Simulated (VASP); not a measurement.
The system is MnO.

```
Mn O
1.0
     0.00000    2.22524   -2.22524
     0.00000    2.22524    2.22524
     4.45048    0.00000    0.00000
Mn O
2 2
Direct
  0.00000 0.00000 0.00000
  0.50000 0.50000 0.50000
  0.00000 0.00000 0.50000
  0.50000 0.50000 0.00000
```

Base run:

- Program: VASP 6.6.1
- Functional: r2SCAN
- Potentials or basis: VASP PAW PBE potentials, release 64 (Mn_pv, O)
- Cutoff: 520 eV
- k mesh: 8 × 8 × 6
- Occupations: gaussian, width 0.05 eV
- Spin: collinear spin, ferromagnetic start
- Starting moments: [5.0, 5.0, 0.0, 0.0] μB

Its results: band gap on the k mesh zero (filled and empty bands overlap); pressure 0.2 GPa; net moment 10.00 μB per cell; site moments Mn +4.54; O +0.23 μB.

Question: The run is repeated on the same cell with these changes: spin from collinear spin, ferromagnetic start to collinear spin, antiferromagnetic start; moments at the start from [5.0, 5.0, 0.0, 0.0] to [5.0, -5.0, 0.0, 0.0]. What comes out?

Answer: Band gap on the k mesh 0.56 eV; pressure -2.1 GPa; net moment 0.00 μB per cell; site moments Mn +4.53, -4.53; O -0.08, +0.08 μB.

Caveats: the PAW data sets were made with another functional, which shifts forces and pressure a little; semilocal functionals often make such compounds metallic where correlation or magnetic order opens a gap, which also shifts bond lengths (at least some runs); the run started ferromagnetic, and an antiferromagnetic order may lie lower in energy (at least some runs).

A k mesh can miss the band edges.

Timing: two timed runs behind this (r2SCAN single point; inputs of 4 atoms) took 3 min of wall time each, on one MPI rank of Intel Xeon 6975P-C (Granite Rapids). Launch command: `mpirun -np 1 vasp_std > vasp.out`. The hosts were shared with other jobs, which can slow a run.
